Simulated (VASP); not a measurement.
**ScRu3: relaxation of cell and atoms with revPBE+D3(BJ)**

Crystal: ScRu3.

```
Sc Ru
1.0
     3.93844    0.00000    0.00000
     0.00000    3.93844    0.00000
     0.00000    0.00000    3.93844
Sc Ru
1 3
Direct
  0.00000 0.00000 0.00000
  0.00000 0.50000 0.50000
  0.50000 0.00000 0.50000
  0.50000 0.50000 0.00000
```

```json
{
 "Program": "VASP 6.6.1",
 "Task": "relaxation of cell and atoms",
 "Functional": "revPBE",
 "Dispersion": "D3(BJ)",
 "Potentials or basis": "VASP PAW PBE potentials, release 64 (Sc_sv, Ru_pv)",
 "Cutoff": "600 eV",
 "k mesh": "6 × 6 × 6",
 "Occupations": "fermi-dirac, width 0.1 eV",
 "Spin": "no spin polarisation",
 "Dipole correction": "no",
 "Further INCAR settings": "ALGO = Normal; EDIFF = 1e-06; IBRION = 2; EDIFFG = -0.03; NSW = 80; ISIF = 3"
}
```

```
Relaxed volume                        : 14.49 Å³/atom
Relaxed cell                          : a = 3.870 Å, b = 3.870 Å, c = 3.870 Å, α = 90.00°, β = 90.00°, γ = 90.00°
Space group after relaxing (to 0.1 Å) : Pm-3m (No. 221)
Energy gained by relaxing             : 27.0 meV/atom
Ionic steps                           : 4
Pressure after relaxing               : 0.0 GPa
Band gap on the k mesh                : zero (an odd number of electrons rules out a gap without spin polarisation)
Dispersion energy per atom            : -1.128 eV
```

The path:
```csv
step,energy change (eV),largest force (eV/Å),pressure (GPa),volume (Å³)
1,0.0000,0.0000,-10.50,61.09
2,0.2964,0.0000,26.77,52.66
3,-0.1079,0.0000,-0.34,58.04
4,-0.1080,0.0000,-0.05,57.97
```

Final structure:
```yaml
crystal:
  lattice:
    - [3.87012, 0.00000, 0.00000]
    - [0.00000, 3.87012, 0.00000]
    - [0.00000, 0.00000, 3.87012]
  atoms:
    - { symbol: Sc, position: [0.00000, 0.00000, 0.00000] }
    - { symbol: Ru, position: [0.00000, 0.50000, 0.50000] }
    - { symbol: Ru, position: [0.50000, 0.00000, 0.50000] }
    - { symbol: Ru, position: [0.50000, 0.50000, 0.00000] }
```

Levels at points of the mesh, in eV from the Fermi level:
| k point | band 25 | band 26 | band 27 | band 28 | band 29 | band 30 |
| --- | --- | --- | --- | --- | --- | --- |
| (0.00, 0.00, 0.00) | 0.73 | 1.95 | 2.43 | 2.43 | 2.43 | 4.16 |
| (0.50, 0.00, 0.00) | -0.61 | -0.21 | -0.21 | -0.09 | 1.02 | 2.44 |
| (0.50, 0.50, 0.00) | -0.80 | -0.79 | -0.79 | -0.16 | 0.12 | 0.20 |
| (0.50, 0.50, 0.50) | -0.56 | 1.12 | 1.76 | 1.76 | 1.76 | 1.97 |

Wall time 77 s on 1 thread of AMD EPYC 9R45 (Zen 5) (shared host), peak memory 0.18 GiB.

Caveat: the dispersion term is far too large for a dense solid, which distorts pressure and volume; the PAW data sets were made with another functional, which shifts forces and pressure a little.
